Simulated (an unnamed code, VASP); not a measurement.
## Si in VASP and in the unnamed code

File INCAR:

```
PREC = Accurate
ENCUT = 520
EDIFF = 1E-6
ISMEAR = 0
SIGMA = 0.15
LREAL = False
LASPH = True
NELM = 80
ALGO = Normal
ISIF = 2
LWAVE = False
LCHARG = False
GGA = CA
NBANDS = 16
```

KPOINTS

```
Automatic mesh
0
Gamma
  16 16 16
```

Contents of POSCAR:

```
Si
1.0
    0.0000000000      2.4912557353      5.1816334571
    2.2886078396      0.0000000000      5.1816334571
    2.2886078396      2.4912557353      0.0000000000
Si
4
Direct
    0.7297169282      0.2702830718      0.7297169282
    0.2702830718      0.7297169282      0.2702830718
    0.7744251954      0.7744251954      0.2255748046
    0.2255748046      0.2255748046      0.7744251954
```

Input for the unnamed code:

```yaml
crystal:
  lattice:
    - [0.0, 2.4912557353, 5.1816334571]
    - [2.2886078396, 0.0, 5.1816334571]
    - [2.2886078396, 2.4912557353, 0.0]
  atoms:
    - { symbol: Si, position: [0.7297169282, 0.2702830718, 0.7297169282] }
    - { symbol: Si, position: [0.2702830718, 0.7297169282, 0.2702830718] }
    - { symbol: Si, position: [0.7744251954, 0.7744251954, 0.2255748046] }
    - { symbol: Si, position: [0.2255748046, 0.2255748046, 0.7744251954] }
basis:
  ecutwfc: 420
kpoints:
  mp_grid: { grid: [16, 16, 16] }
hamiltonian:
  xc: lda
scf:
  occupations: { method: gaussian, width: 0.15 }
output:
  forces: true
  stress: true
  eigenvalues: true
```

Alike in both runs: task single point; functional LDA; k mesh 16 × 16 × 16; occupations gaussian, width 0.15 eV; no spin polarisation.

|  | VASP | unnamed code |
| --- | --- | --- |
| version | VASP 6.6.1 | unnamed code |
| potentials or method | VASP PAW LDA potentials, release 64 (Si) | scalar-relativistic, plane waves, PAW |
| plane-wave cutoff (eV) | 520 | 420 |
| valence electrons in the cell | 16 | 16 |

|  | VASP | unnamed code | unnamed code less VASP |
| --- | --- | --- | --- |
| gap on the k mesh at the Fermi level (eV) | none | none | - |
| pressure (GPa) | 5.6 | 5.5 | -0.10 |
| traceless stress, the component that is largest in VASP (GPa) | -16.29 | -16.20 | +0.089 |
| rms of the force components (eV/Å) | 0.335 | 0.332 | -0.0025 |

LDA's correlation is that of Perdew and Zunger in VASP and of Perdew and Wang (1992) in the unnamed code. Atom by atom the forces differ by 0.003 eV/Å (rms over components). A gap of «none» marks a metal or a gap that the smearing closes.

How long it took:

- unnamed code: 29 s of wall time on 1 thread of an Intel Xeon Platinum 8259CL (Skylake/Cascade Lake), started by `dft run input.yaml --threads 1 --pin off --max-ram 2560MiB --backend cpu --events-out ev --progress --plain --runs-dir out`.

Each run was timed once on a host shared with other jobs, which can slow it. A time includes anything else that the run computed. The unnamed code was a development build.
